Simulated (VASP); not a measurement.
Cr3Cu: single point with PBE+D3(BJ)

The system is Cr3Cu.

```
CELL_PARAMETERS angstrom
3.56145 0.00000 0.00000
0.00000 3.56145 0.00000
0.00000 0.00000 3.56145
ATOMIC_POSITIONS crystal
Cr 0.00000 0.50000 0.50000
Cr 0.50000 0.00000 0.50000
Cr 0.50000 0.50000 0.00000
Cu 0.00000 0.00000 0.00000
```

```yaml
Program: VASP 6.6.1
Task: single point
Functional: PBE
Dispersion: D3(BJ)
Potentials_or_basis: VASP PAW PBE potentials, release 64 (Cr_pv, Cu)
Cutoff: 600 eV
k_mesh: 5 × 5 × 5
Occupations: fermi-dirac, width 0.1 eV
Spin: collinear spin, ferromagnetic start
Starting_moments: "[3.0, 3.0, 3.0, 0.0] μB"
Dipole_correction: no
Further_INCAR_settings: ALGO = Normal; EDIFF = 1e-06; NBANDS = 36
```

The pressure is -0.3 GPa, the net moment is 0.00 μB per cell and the valence electrons inside the program's atomic spheres are Cr 11.02; Cu 10.27. The dispersion energy per atom is -0.530 eV.

Levels at points of the mesh, in eV from the Fermi level:
Spin up:
```
           k point  band 19  band 20  band 21  band 22  band 23  band 24  band 25  band 26  band 27  band 28
(0.00, 0.00, 0.00)    -1.88    -1.02    -1.02     1.10     1.10     1.10     1.83     1.83     2.45     2.84
```
Spin down:
| k point | band 21 | band 22 | band 23 | band 24 | band 25 | band 26 |
| --- | --- | --- | --- | --- | --- | --- |
| (0.00, 0.00, 0.00) | -1.02 | 1.10 | 1.10 | 1.10 | 1.83 | 1.83 |

Run time: 49 s on 1 thread of Intel Xeon 8481C (shared host), peak memory 0.2 GiB.

Caveat: the moments typed at the start vanished in this run.
